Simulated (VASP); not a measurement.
Write the native input for VASP 6.6.1 that does the following.

* Task: single point
* Functional: PBE
* Potentials or basis: VASP PAW PBE potentials, release 64 (Cd, Se)
* Cutoff: 520 eV
* k mesh: 6 × 6 × 4
* Occupations: gaussian, width 0.05 eV
* Spin: no spin polarisation
* Dipole correction: no
* Further INCAR settings: ALGO = Normal; EDIFF = 1e-07; NBANDS = 26

The structure of CdSe lies in POSCAR:

```
CdSe
1.0
    4.2984999142      0.0000000000      0.0000000000
   -2.1492499571      3.7226101239      0.0000000000
    0.0000000000      0.0000000000      7.0152000000
Cd Se
2 2
Direct
    0.6143228247      0.3333333333      0.0000000000
    0.3333333333      0.6666666667      0.5000000000
    0.6666666667      0.3333333333      0.3750000000
    0.3333333333      0.6666666667      0.8750000000
```

This cell differs from its parent crystal: atom 1 (Cd) moved by (-0.225, +0.000) A along x and z.

One way to write it, as run:

INCAR

```
SYSTEM = CdSe
PREC = Accurate
ENCUT = 520
EDIFF = 1E-7
ISMEAR = 0
SIGMA = 0.05
LREAL = .False.
LASPH = .True.
NELM = 100
ALGO = Normal
ISIF = 2
LWAVE = .False.
LCHARG = .True.
GGA = PE
LELF = .True.
LVHAR = .True.
NBANDS = 26
```

KPOINTS

```
regular mesh
0
Gamma
  6 6 4
  0 0 0
```

Potentials or basis: VASP PAW PBE potentials, release 64 (Cd, Se).

The run is started by

```bash
$ cat potpaw_PBE.64/Cd/POTCAR potpaw_PBE.64/Se/POTCAR > POTCAR
$ mpirun -np 1 vasp_std > vasp.out
```

Results of the run:

* Pressure: 3.9 GPa
* Largest force: 1.341 eV/Å
* Band gap on the k mesh: 0.65 eV

Caveat: the cell differs from its parent crystal (atom 1 (Cd) moved by (-0.225, +0.000) A along x and z); the cell stands under pressure; semilocal functionals underestimate gaps, and a narrow one can read as zero; forces of over 1 eV/Å act on the atoms, so gaps and moduli don't describe the material at rest.

It took 2.2 min on 1 thread of Intel(R) Xeon(R) Platinum 8488C (Sapphire Rapids), with other jobs on the host, peak memory 0.35 GiB.
